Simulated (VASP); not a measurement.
# LiH in VASP: notebook

LiH is run at these levels: PBE; tasks: single point.

Program: VASP 6.6.1. These are calculated values, not measurements. Logs are shortened: lines on timing, memory, paths and dates and some standing lists are left out, and cuts for length are marked.

## Step 1: The cell of the first run

The cell holds a slab with vacuum, 2 atoms: a = 3.088 Å, b = 3.088 Å, c = 24.600 Å, α = 90.00°, β = 90.00°, γ = 120.00°.

## Step 2: Single point, PBE

Input file INCAR:

```
  ALGO = Normal
  DIPOL = 0.5 0.5 0.333
  EDIFF = 1E-6
  ENCUT = 520
  GGA = PE
  IDIPOL = 3
  ISIF = 2
  ISMEAR = -1
  LASPH = True
  LCHARG = False
  LDIPOL = True
  LREAL = False
  LWAVE = False
  NBANDS = 9
  NELM = 80
  PREC = Accurate
  SIGMA = 0.02
```

Input file KPOINTS:

```
k-points
0
Gamma
  12 12 1
```

Input file POSCAR:

```
LiH
1.0
    3.0875815400      0.0000000000      0.0000000000
   -1.5437907700      2.6739240499      0.0000000000
    0.0000000000      0.0000000000     24.6000000000
Li H
1 1
Direct
    0.3333333333      0.6666666667      0.3333333333
    0.6666666667      0.3333333333      0.3333333333
```

Potentials or basis: VASP PAW PBE potentials, release 64 (Li_sv, H).

Started as:

```bash
> cat potpaw_PBE.64/Li_sv/POTCAR potpaw_PBE.64/H/POTCAR > POTCAR
> mpirun -np 1 vasp_std > vasp.out
```

OUTCAR:

```text
EDIFF = 1E-6
   ENCUT = 520
   GGA = PE
   ISIF = 2
   ISMEAR = -1
   LASPH = True
   LREAL = False
   NELM = 80
   PREC = Accurate

 ion  position               nearest neighbor table
   1  0.333  0.667  0.333-
   2  0.667  0.333  0.333-

  LATTYP: Found a hexagonal cell.
 ALAT       =     3.0875815400
 C/A-ratio  =     7.9674009192

  Lattice vectors:

 A1 = (   3.0875815400,   0.0000000000,   0.0000000000)
 A2 = (  -1.5437907700,   2.6739240499,   0.0000000000)
 A3 = (   0.0000000000,   0.0000000000,  24.6000000000)

Analysis of symmetry for initial positions (statically):
=====================================================================
 Subroutine PRICEL returns:
 Original cell was already a primitive cell.

 Routine SETGRP: Setting up the symmetry group for a
 hexagonal supercell.

 Subroutine GETGRP returns: Found 12 space group operations
 (whereof  6 operations were pure point group operations)
 out of a pool of 24 trial point group operations.

The static configuration has the point symmetry C_3v.
 The point group associated with its full space group is D_3h.

Analysis of symmetry for dynamics (positions and initial velocities):
=====================================================================
 Subroutine PRICEL returns:
 Original cell was already a primitive cell.

 Routine SETGRP: Setting up the symmetry group for a
 hexagonal supercell.

 Subroutine GETGRP returns: Found 12 space group operations
 (whereof  6 operations were pure point group operations)
 out of a pool of 24 trial point group operations.

The dynamic configuration has the point symmetry C_3v.
 The point group associated with its full space group is D_3h.

 Subroutine INISYM returns: Found 12 space group operations
 (whereof  6 operations are pure point group operations),
 and found     1 'primitive' translations

----------------------------------------------------------------------------------------

                                     Primitive cell

  volume of cell :     203.0966

  direct lattice vectors                    reciprocal lattice vectors
     3.087581540  0.000000000  0.000000000     0.323878086  0.186991100  0.000000000
    -1.543790770  2.673924050  0.000000000     0.000000000  0.373982200  0.000000000
     0.000000000  0.000000000 24.600000000     0.000000000  0.000000000  0.040650407

  length of vectors
     3.087581540  3.087581540 24.600000000     0.373982200  0.373982200  0.040650407

  position of ions in fractional coordinates (direct lattice)
     0.333333333  0.666666667  0.333333333
     0.666666667  0.333333333  0.333333333

  ion indices of the primitive-cell ions
   primitive index   ion index
                 1           1
                 2           2

----------------------------------------------------------------------------------------

 KPOINTS: k-points

Automatic generation of k-mesh.
 Grid dimensions read from file:
 generate k-points for:   12   12    1

 Generating k-lattice:

  Cartesian coordinates                     Fractional coordinates (reciprocal lattice)
     0.026989841  0.015582592  0.000000000     0.083333333  0.000000000  0.000000000
     0.000000000  0.031165183  0.000000000     0.000000000  0.083333333  0.000000000
     0.000000000  0.000000000  0.040650407     0.000000000  0.000000000  1.000000000

  Length of vectors
     0.031165183  0.031165183  0.040650407

  Shift w.r.t. Gamma in fractional coordinates (k-lattice)
     0.000000000  0.000000000  0.000000000

 Subroutine IBZKPT returns following result:
 ===========================================

 Found     19 irreducible k-points:

 Following reciprocal coordinates:
            Coordinates               Weight
  0.000000  0.000000  0.000000      1.000000
  0.083333  0.000000  0.000000      6.000000
  0.166667 -0.000000  0.000000      6.000000
  0.250000  0.000000  0.000000      6.000000
  0.333333  0.000000  0.000000      6.000000
  0.416667  0.000000  0.000000      6.000000
[... 11 lines left out ...]
  0.333333  0.250000  0.000000     12.000000
  0.333333  0.333333  0.000000      2.000000
   k-points           NKPTS =     19   k-points in BZ     NKDIM =     19   number of bands    NBANDS=      9
   number of dos      NEDOS =    301   number of ions     NIONS =      2
   total plane-waves  NPLWV = 110592
   dimension x,y,z NGX =    24 NGY =   24 NGZ =  192
   dimension x,y,z NGXF=    48 NGYF=   48 NGZF=  384
   ions per type =               1   1
   NGX,Y,Z   is equivalent  to a cutoff of  12.92, 12.92, 12.98 a.u.
   NGXF,Y,Z  is equivalent  to a cutoff of  25.84, 25.84, 25.95 a.u.
 SYSTEM =  unknown system
   PREC   = accura    normal or accurate (medium, high low for compatibility)
   ISTART =      0    job   : 0-new  1-cont  2-samecut
   ICHARG =      2    charge: 1-file 2-atom 10-const
   ISPIN  =      1    spin polarized calculation?
   LNONCOLLINEAR =      F non collinear calculations
   LSORBIT =      F    spin-orbit coupling
   LASPH  =      T    aspherical Exc in radial PAW
   ENCUT  =  520.0 eV  38.22 Ry    6.18 a.u.   5.74  5.74 45.74*2*pi/ulx,y,z
   NELM   =     80;   NELMIN=  2; NELMDL= -5     # of ELM steps
   EDIFF  = 0.1E-05   stopping-criterion for ELM
   LREAL  =      F    real-space projection
   EDIFFG = 0.1E-04   stopping-criterion for IOM
   NSW    =      0    number of steps for IOM
   IBRION =     -1    ionic relax: 0-MD 1-quasi-New 2-CG
   NFREE  =      0    steps in history (QN), initial steepest desc. (CG)
   ISIF   =      2    stress and relaxation
   ISYM   =      2    0-nonsym 1-usesym 2-fastsym
   POTIM  = 0.5000    time-step for ionic-motion
   TEBEG  =    0.0;   TEEND  =   0.0 temperature during run
   PSTRESS=    0.0 pullay stress
   NELECT =       4.0000    total number of electrons
   NUPDOWN=      -1.0000    fix difference up-down
   EMIN   =  10.00;   EMAX   =-10.00  energy-range for DOS
   EFERMI =   0.00;   METHOD = LEGACY
   ISMEAR =    -1;   SIGMA  =   0.02  broadening in eV -4-tet -1-fermi 0-gaus
   EFERMI_NEDOS =   21; number of points for ismear=-14 and -15
   IALGO  =     38    algorithm
   IMIX   =      4    mixing-type and parameters
     AMIX     =   0.40;   BMIX     =  1.00
     AMIX_MAG =   1.60;   BMIX_MAG =  1.00
  volume/ion in A,a.u.               =     101.55       685.28
  Fermi-wavevector in a.u.,A,eV,Ry     =   0.442107  0.835461  2.659374  0.195459
  Thomas-Fermi vector in A             =   1.417808
   LORBIT       =      0    0 simple, 1 ext, 2 COOP (PROOUT), +10 PAW based schemes
   GGA     = PE    functional components
   LHFCALC =     F    Hartree Fock is set to
   AEXX    =    0.0000 exact exchange contribution
   IVDW    =     0    specifies the selected vdW correction
   LEPSILON=     F    determine dielectric tensor
   LRPA    =     F    only Hartree local field effects (RPA)
 non-spin polarized calculation
  energy-cutoff  :      520.00
  volume of cell :      203.10
 maximum number of plane-waves:      5496
 NGX is ok and might be reduce to    24

 dipolmoment           0.000000      0.000000     -0.000002 electrons x Angstroem

 number of electron       3.9999993 magnetization

 dipolmoment           0.000000      0.000000      0.000001 electrons x Angstroem

 Free energy of the ion-electron system (eV)
  ---------------------------------------------------
  ext. energy  EPLUGINS =         0.00000000
  ---------------------------------------------------
  free energy    TOTEN  =        -5.78915039 eV

  energy without entropy =       -5.78915039  energy(sigma->0) =       -5.78915039

 E-fermi :  -4.4720     XC(G=0):  -1.2050

 val. band max:       -4.9736839769   @ k =   0.3333   0.3333   0.0000
 cond. band min:      -1.4956535974   @ k =   0.0000   0.0000   0.0000
 fundamental gap:      3.4780303796
 Fermi energy:        -4.4720481440

 k-point     1 :       0.0000    0.0000    0.0000
  band No.  band energies     occupation
      1     -48.4201      2.00000
      2      -6.8489      2.00000
      3      -1.4957      0.00000
      4       0.1000      0.00000
      5       0.5235      0.00000
      6       0.6327      0.00000
      7       1.5550      0.00000
      8       1.5708      0.00000
      9       3.1041      0.00000

 k-point     2 :       0.0833    0.0000    0.0000
  band No.  band energies     occupation
      1     -48.4192      2.00000
      2      -6.7761      2.00000
      3      -1.3506      0.00000
      4       0.2372      0.00000
      5       0.6663      0.00000
      6       0.7786      0.00000
      7       1.6925      0.00000
      8       1.7166      0.00000
      9       3.2328      0.00000

 k-point     3 :       0.1667   -0.0000    0.0000
  band No.  band energies     occupation
      1     -48.4168      2.00000
      2      -6.5632      2.00000
      3      -0.9158      0.00000
      4       0.6431      0.00000
      5       1.0935      0.00000
      6       1.2164      0.00000
      7       2.0987      0.00000
      8       2.1537      0.00000
      9       3.5973      0.00000

 k-point     4 :       0.2500    0.0000    0.0000
  band No.  band energies     occupation
      1     -48.4136      2.00000
      2      -6.2320      2.00000
      3      -0.1921      0.00000
      4       1.2802      0.00000
      5       1.7982      0.00000
      6       1.9459      0.00000
      7       2.7242      0.00000
      8       2.8817      0.00000
      9       3.9772      0.00000
[... 145 lines left out ...]
 k-point    17 :       0.2500    0.2500    0.0000
  band No.  band energies     occupation
      1     -48.4071      2.00000
      2      -5.3128      2.00000
      3       1.3791      0.00000
      4       2.3950      0.00000
      5       3.9137      0.00000
      6       4.4057      0.00000
      7       4.5675      0.00000
      8       5.0908      0.00000
      9       5.4857      0.00000

 k-point    18 :       0.3333    0.2500    0.0000
  band No.  band energies     occupation
      1     -48.4059      2.00000
      2      -5.0738      2.00000
      3       0.9275      0.00000
      4       3.7792      0.00000
      5       4.3651      0.00000
      6       5.5818      0.00000
      7       5.7107      0.00000
      8       6.0545      0.00000
      9       6.0592      0.00000

 k-point    19 :       0.3333    0.3333    0.0000
  band No.  band energies     occupation
      1     -48.4055      2.00000
      2      -4.9737      2.00000
      3       0.7655      0.00000
      4       4.2810      0.00000
      5       4.8283      0.00000
      6       5.4863      0.00000
      7       6.0981      0.00000
      8       6.9498      0.00000
      9       7.2177      0.00000

------------------------ aborting loop because EDIFF is reached ----------------------------------------

 vacuum level on the upper side and lower side of the slab       (xc-potential included)        -0.008        -0.008

  FORCE on cell =-STRESS in cart. coord.  units (eV):
  Direction    XX          YY          ZZ          XY          YZ          ZX
  --------------------------------------------------------------------------------------
  -------------------------------------------------------------------------------------
  Total       -0.0479259     -0.0479259     -0.0248293      0.0000000     -0.0000000      0.0000000
  in kB       -0.3780751     -0.3780751     -0.1958721      0.0000000     -0.0000000      0.0000000
  external PRESSURE =      -0.3173408 kB  Pullay stress =       0.0000000 kB

 VOLUME and BASIS-vectors are now :
 -----------------------------------------------------------------------------
  energy-cutoff  :      520.00
  volume of cell :      203.10
      direct lattice vectors                 reciprocal lattice vectors
     3.087581540  0.000000000  0.000000000     0.323878086  0.186991100  0.000000000
    -1.543790770  2.673924050  0.000000000     0.000000000  0.373982200  0.000000000
     0.000000000  0.000000000 24.600000000     0.000000000  0.000000000  0.040650407

 POSITION                                       TOTAL-FORCE (eV/Angst)
 -----------------------------------------------------------------------------------
     -0.00000      1.78262      8.20000        -0.000000      0.000000      0.000000
      1.54379      0.89131      8.20000         0.000000     -0.000000     -0.000000
 -----------------------------------------------------------------------------------
    total drift:                                0.000000     -0.000000      0.000002

  FREE ENERGIE OF THE ION-ELECTRON SYSTEM (eV)
  ---------------------------------------------------
  free  energy   TOTEN  =        -5.7891503908 eV

  energy  without entropy=       -5.7891503908  energy(sigma->0) =       -5.78915039

 vacuum level on the upper side and lower side of the slab         0.347         0.347
```

It took 50 s on 1 thread of Intel Xeon 8481C, shared host; peak memory 0.31 GiB.

What came out:

```yaml
Free_energy: -5.7892 eV
Band_gap_on_the_k_mesh: 3.48 eV (least direct gap 5.35 eV)
```

Caveat: the cutoff is under 1.25 times the usual one of these potentials, so pressure, stress and relaxed cells hold a basis-set (Pulay) error.

## Step 3: Single point, PBE

This run uses another cell than the first one.

Input file INCAR:

```
SYSTEM = LiH
PREC = Accurate ; ENCUT = 520
EDIFF = 1E-6 ; ISMEAR = -1
SIGMA = 0.02 ; LREAL = .FALSE.
LASPH = .TRUE. ; NELM = 100
ALGO = Normal ; ISIF = 2
LWAVE = .FALSE. ; LCHARG = .FALSE.
LDIPOL = .TRUE. ; IDIPOL = 3
DIPOL = 0.5 0.5 0.333 ; GGA = PE
NBANDS = 9
```

Input file KPOINTS:

```
regular mesh
0
G
  12 12 1
  0 0 0
```

Input file POSCAR:

```
LiH
1.0
    3.0781424167      0.0000000000      0.0000000000
   -1.5390712083      2.6657495294      0.0000000000
    0.0000000000      0.0000000000     24.6000000000
Li H
1 1
Direct
    0.3333333333      0.6666666667      0.3333336522
    0.6666666667      0.3333333333      0.3333330145
```

Potentials or basis: VASP PAW PBE potentials, release 64 (Li_sv, H).

Started as:

```bash
> cat potpaw_PBE.64/Li_sv/POTCAR potpaw_PBE.64/H/POTCAR > POTCAR
> mpirun -np 1 vasp_std > vasp.out
```

Run time: 23 s. Hardware: 1 thread of Intel Xeon 8481C, shared host; peak memory 0.31 GiB.

Results (log left out):

* Free energy: -5.7892 eV
* Band gap on the k mesh: 3.47 eV (least direct gap 5.36 eV)

Levels at points of the mesh, in eV from the valence-band top:
| k point | band 1 | band 2 | band 3 | band 4 | band 5 |
| --- | --- | --- | --- | --- | --- |
| (0.00, 0.00, 0.00) | -43.42 | -1.89 | 3.47 | 5.07 | 5.48 |
| (0.50, 0.00, 0.00) | -43.41 | -0.36 | 6.14 | 8.36 | 9.09 |

Caveat: the cutoff is under 1.25 times the usual one of these potentials, so pressure, stress and relaxed cells hold a basis-set (Pulay) error.
